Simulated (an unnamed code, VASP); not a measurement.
# Ga2Sb2CO in VASP and in the unnamed code

```xyz
6
Lattice="4.3344 0.0000 0.0000 -2.1672 3.7537 0.0000 0.0000 0.0000 23.3197" Properties=species:S:1:pos:R:3 pbc="T T T"
Sb    0.0000    0.0000    4.0000
Sb    0.0000    2.5025    7.6992
Ga    0.0000    2.5025    4.8848
Ga    2.1672    1.2512    8.4697
O     1.6856    2.0854   12.1697
C     1.6856    2.0854   13.3197
```

Alike in both runs: task single point; functional PBE; dispersion D3(BJ); k mesh 6 × 6 × 1; occupations gaussian, width 0.1 eV; no spin polarisation.

|  | VASP | unnamed code |
| --- | --- | --- |
| version | VASP 6.6.1 | unnamed code |
| potentials or method | VASP PAW PBE potentials, release 64 (Sb, Ga_d, O, C) | scalar-relativistic, plane waves, PAW |
| plane-wave cutoff (eV) | 520 | 420 |
| valence electrons in the cell | 46 | 66 |

```tsv
	VASP	unnamed code	unnamed code less VASP
gap on the k mesh at the Fermi level (eV)	0.05	0.05	-0.004
least direct gap on the mesh (eV)	0.13	0.13	+0.005
rms of the force components (eV/Å)	0.241	0.509	+0.2676
```

One of these differences is far larger than is usual between the two programs; its cause wasn't traced. VASP's potentials hold 46 valence electrons a cell and the unnamed code's 66, so a difference there can come from the potentials and not from the codes. The unnamed code's warnings: xc potential rough in thin density.

Spin-orbit coupling is off throughout. Noted on VASP's run: the standard files for N, O and F lose accuracy on very short bonds.

Cost of the runs:

- unnamed code: 42 s of wall time on 1 thread of an Arm Neoverse V2, started by `dft run input.yaml --threads 1 --pin off --max-ram 3072MiB --backend cpu --events-out ev --progress --plain --runs-dir out`.

Each run was timed once on a shared host, so it is rough. A time includes anything else that the run computed. The unnamed code was a development build.
